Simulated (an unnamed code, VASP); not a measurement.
# Two plane-wave programs on Ga3As3N2

```xyz
8
Lattice="4.0137 0.0000 0.0000 0.0000 5.6762 0.0000 0.0000 0.0000 22.8853" Properties=species:S:1:pos:R:3 pbc="T T T"
Ga    2.0069    2.8381    4.0000
Ga    0.0000    0.3711    6.2539
Ga    2.0069    2.7783    7.5339
As    0.0000    1.4191    4.0000
As    2.0069    4.5990    5.8454
As    0.0000    1.6391    8.3853
N     1.0034    3.0581   11.7853
N     1.0034    3.0581   12.8853
```

Alike in both runs: task single point; functional PBE; dispersion D3(BJ); k mesh 7 × 5 × 1; occupations gaussian, width 0.05 eV; no spin polarisation.

|  | VASP | unnamed code |
| --- | --- | --- |
| version | VASP 6.6.1 | unnamed code |
| potentials or method | VASP PAW PBE potentials, release 64 (Ga_d, As_d, N) | scalar-relativistic, plane waves, PAW |
| plane-wave cutoff (eV) | 520 | 420 |
| valence electrons in the cell | 94 | 94 |

```csv
,VASP,unnamed code,unnamed code less VASP
gap on the k mesh at the Fermi level (eV),0.41,0.41,+0.003
least direct gap on the mesh (eV),0.75,0.75,+0.003
rms of the force components (eV/Å),0.689,0.330,-0.3591
```

One of these differences is far larger than is usual between the two programs; its cause wasn't traced.

Noted on VASP's run: the standard files for N, O and F lose accuracy on very short bonds.

Cost of the runs:

- unnamed code: 72 s of wall time on 2 threads of an Arm Neoverse N1, started by `dft run input.yaml --threads 2 --pin off --max-ram 6144MiB --backend cpu --events-out ev --progress --plain --runs-dir out`.

Each time is that of a single run on a host shared with other jobs, which can slow it. A time includes anything else that the run computed. The unnamed code was a development build. These times show the scale of the cost.
